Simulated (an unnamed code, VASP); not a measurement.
# One calculation of Fe, two programs

```
Fe
1.0
    -2.88235    2.88128    1.23194
     2.88128   -2.88235    1.23194
     1.53841    1.53841   -1.23391
Fe
2
Direct
  0.99998 0.00002 0.00000
  0.75002 0.24998 0.50000
```

Alike in both runs: task single point; functional r2SCAN; k mesh 17 × 17 × 17; occupations fermi-dirac, width 0.1 eV; no spin polarisation.

|  | VASP | unnamed code |
| --- | --- | --- |
| version | VASP 6.6.1 | unnamed code |
| potentials or method | VASP PAW PBE potentials, release 64 (Fe), cutoff 520 eV | plane waves (500 eV) with PAW, scalar-relativistic |
| valence electrons in the cell | 16 | 32 |

The unnamed code gave:

```
pressure (GPa)                                                : -19.6
traceless stress, the component that is largest in VASP (GPa) : 1.17
```

**Question.** What did VASP give for the same quantities?

**Answer.** Pressure (GPa): -19.0; traceless stress, the component that is largest in VASP (GPa): 1.35.

VASP's potentials were made for PBE, not for r2SCAN. VASP's potentials hold 16 valence electrons a cell and the unnamed code's 32, so a difference there can come from the potentials and not from the codes.

Cost of the runs:

- unnamed code: 108 s of wall time on 1 thread of an Intel Xeon Platinum 8259CL (Skylake/Cascade Lake), started by `dft run input.yaml --threads 1 --pin off --max-ram 3584MiB --backend cpu --events-out ev --progress --plain --runs-dir out`.

Each time is that of a single run on a shared host, so it is rough. A time includes anything else that the run computed. The unnamed code was a development build. These times show the scale of the cost.
